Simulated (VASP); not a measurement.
Wanted: the native input for a VASP 6.6.1 run.

- Task: single point
- Functional: PBE
- Potentials or basis: VASP PAW PBE potentials, release 64 (K_sv, F)
- Cutoff: 520 eV
- k mesh: 1 × 1 × 1
- Occupations: fermi-dirac, width 0.15 eV
- Spin: no spin polarisation
- Dipole correction: no
- Further INCAR settings: ALGO = Normal; EDIFF = 1e-06; NBANDS = 90

The structure of K16F (a cell with a defect) lies in POSCAR:

```
K16F
1.0
   10.4600000000      0.0000000000      0.0000000000
    0.0000000000     10.4600000000      0.0000000000
    0.0000000000      0.0000000000     10.4600000000
K F
16 1
Direct
    0.1202868069     -0.1410803059     -0.3250860421
    0.4890726577     -0.2932982792      0.0952581262
   -0.1660420650      0.7254684512      0.0309273423
    0.1211472275     -0.2299808795      0.3213575526
    0.5573804971      0.0581166348      0.1523709369
    0.2569311663      0.3524760994      0.2011185468
   -0.0708604207      0.4828680688      0.4349713193
    1.1718260038      0.0163766730      0.0461950287
   -0.4039483748      0.5238814532      0.6681739962
    0.4931357553      0.8372753346      0.5131644359
    0.3233078394      0.1861950287      0.4391969407
    0.7523900574      0.3271606119      0.9450860421
    0.7004684512      1.3381548757      0.3413766730
    0.8836424474      0.1650573614      0.6559369025
    0.1772370937      0.4954588910      0.7904588910
    0.5933173996      1.0226864245      0.7348852772
    0.0010038241      0.3950573614      0.6531835564
```

These files were run (other wordings do the same):

INCAR

```
PREC = Accurate ; ENCUT = 520
EDIFF = 1E-6 ; ISMEAR = -1
SIGMA = 0.15 ; LREAL = F
LASPH = T ; NELM = 120
ALGO = Normal ; ISIF = 2
LWAVE = F ; LCHARG = F
GGA = PE ; NBANDS = 90
GGA_COMPAT = F
```

KPOINTS

```
regular mesh
0
Gamma
  1 1 1
```

Potentials or basis: VASP PAW PBE potentials, release 64 (K_sv, F).

The run is started by

```console
$ cat potpaw_PBE.64/K_sv/POTCAR potpaw_PBE.64/F/POTCAR > POTCAR
$ mpirun -np 1 vasp_gam > vasp.out
```

It gave:

```
Pressure               : 0.7 GPa
Largest force          : 1.037 eV/Å
Band gap on the k mesh : zero (an odd number of electrons rules out a gap without spin polarisation)
```

Caveat: the k points lie up to 0.60 Å⁻¹ apart, too coarse for converged energies and pressures of a metal; the atoms stand as in a frame of molecular dynamics.

It took 85 s on 1 thread of Intel(R) Xeon(R) 6975P-C (Granite Rapids), with other jobs on the host, peak memory 0.94 GiB.
